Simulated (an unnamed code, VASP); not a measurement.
# Ca4Si3N in VASP and in the unnamed code

Contents of INCAR:

```
SYSTEM = Ca4Si3N
ALGO = Normal
EDIFF = 1E-6
EDIFFG = -0.001
ENCUT = 600
GGA = PE
IBRION = 2
ISIF = 3
ISMEAR = 0
LASPH = .True.
LCHARG = .False.
LREAL = .False.
LWAVE = .False.
NELM = 100
NSW = 80
PREC = Accurate
SIGMA = 0.1
```

Contents of KPOINTS:

```
k-points
0
Gamma
  6 6 4
  0 0 0
```

The input POSCAR:

```
Ca4Si3N
1.0
    4.9846883613      0.0000000000      0.0000000000
    0.0000000000      4.9846883613      0.0000000000
    0.0000000000      0.0000000000      7.4209067546
Ca Si N
4 3 1
Direct
    0.5000000000      0.0000000000      0.9732262486
    0.5000000000      0.0000000000      0.4535009829
    0.0000000000      0.5000000000      0.9732262486
    0.0000000000      0.5000000000      0.4535009829
    0.5000000000      0.5000000000      0.7201413151
    0.0000000000      0.0000000000      0.1960934300
    0.0000000000      0.0000000000      0.7372765516
    0.5000000000      0.5000000000      0.4930342904
```

Input for the unnamed code:

```yaml
crystal:
  lattice:
    - [4.9846883613, 0.0, 0.0]
    - [0.0, 4.9846883613, 0.0]
    - [0.0, 0.0, 7.4209067546]
  atoms:
    - { symbol: Ca, position: [0.5, 0.0, 0.9732262486] }
    - { symbol: Ca, position: [0.5, 0.0, 0.4535009829] }
    - { symbol: Ca, position: [0.0, 0.5, 0.9732262486] }
    - { symbol: Ca, position: [0.0, 0.5, 0.4535009829] }
    - { symbol: Si, position: [0.5, 0.5, 0.7201413151] }
    - { symbol: Si, position: [0.0, 0.0, 0.19609343] }
    - { symbol: Si, position: [0.0, 0.0, 0.7372765516] }
    - { symbol: "N", position: [0.5, 0.5, 0.4930342904] }
basis:
  ecutwfc: 420
kpoints:
  mp_grid: { grid: [6, 6, 4] }
hamiltonian:
  xc: pbe
scf:
  occupations: { method: gaussian, width: 0.1 }
output:
  forces: true
  stress: true
  eigenvalues: true
relax:
  adjacent_minimum: "off"
  f_tol: 0.001
  max_steps: 60
  cell: { stress_tol: 0.01 }
```

Alike in both runs: task relaxation of cell and atoms; functional PBE; k mesh 6 × 6 × 4; occupations gaussian, width 0.1 eV; no spin polarisation.

```csv
,VASP,unnamed code
version,VASP 6.6.1,unnamed code
potentials or method,"VASP PAW PBE potentials, release 64 (Ca_sv, Si, N)","scalar-relativistic, plane waves, PAW"
plane-wave cutoff (eV),600,420
valence electrons in the cell,57,57
```

VASP gave:

```
gap on the k mesh at the Fermi level, each at its own relaxed structure (eV)  : none
relaxed volume (Å³/atom)                                                      : 23.11
relaxed length of the cell vector where the two differ most in proportion (Å) : 4.992
```

Task: Which values does the unnamed code return?

Result: gap on the k mesh at the Fermi level, each at its own relaxed structure (eV): none; relaxed volume (Å³/atom): 23.05; relaxed length of the cell vector where the two differ most in proportion (Å): 4.986.

A gap of «none» marks a metal or a gap that the smearing closes.

Cost of the runs:

- unnamed code: 31 s of wall time on 3 threads of an Intel Xeon Platinum 8259CL (Skylake/Cascade Lake), started by `dft run input.yaml --threads 3 --pin off --max-ram 7680MiB --backend cpu --events-out ev --progress --plain --runs-dir out`.

Each time is that of a single run on a host shared with other jobs, which can slow it. The unnamed code's time covers its whole relaxation, of 5 steps. The unnamed code was a development build.
